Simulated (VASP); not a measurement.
A run of VASP 6.6.1:

The input INCAR:

```
PREC = Accurate ; ENCUT = 600
EDIFF = 1E-7 ; ISMEAR = 0
SIGMA = 0.2 ; LREAL = F
LASPH = T ; NELM = 200
ALGO = Normal ; ISIF = 3
LWAVE = F ; LCHARG = F
GGA = PE ; IBRION = 2
NSW = 36 ; EDIFFG = -0.08
GGA_COMPAT = F ; NELMIN = 4
LMAXMIX = 6
```

The input KPOINTS:

```
regular mesh
0
Gamma
  6 4 4
```

The input POSCAR:

```
ErC3
1.0
    3.3446133100      0.0000000000      0.0000000000
    0.0000000000      2.9572760000      3.6835450700
    0.0000000000     -2.9572760000      3.6835450700
Er C
1 3
Direct
    0.0000000000      0.1071073000      0.1071073000
    0.0000000000      0.8650825200      0.8650825200
    0.0000000000      0.6756337300      0.4420382600
    0.0000000000      0.4420382600      0.6756337300
```

Potentials or basis: VASP PAW PBE potentials, release 64 (Er_3, C), 4f in core.

The run is started by

```sh
$ cat potpaw_PBE.64/Er_3/POTCAR potpaw_PBE.64/C/POTCAR > POTCAR
$ mpirun -np 1 vasp_std > vasp.out
```

Hardware: 1 thread of AMD EPYC 9R45 96-Core Processor (Zen 5), with other jobs on the host.

Task: How long does it take, and how much memory?

Result: Wall time 6.8 min on 1 thread of AMD EPYC 9R45 96-Core Processor (Zen 5), with other jobs on the host, peak memory 0.2 GiB. Counts: scf iterations 259, k points 28, ion steps 28.
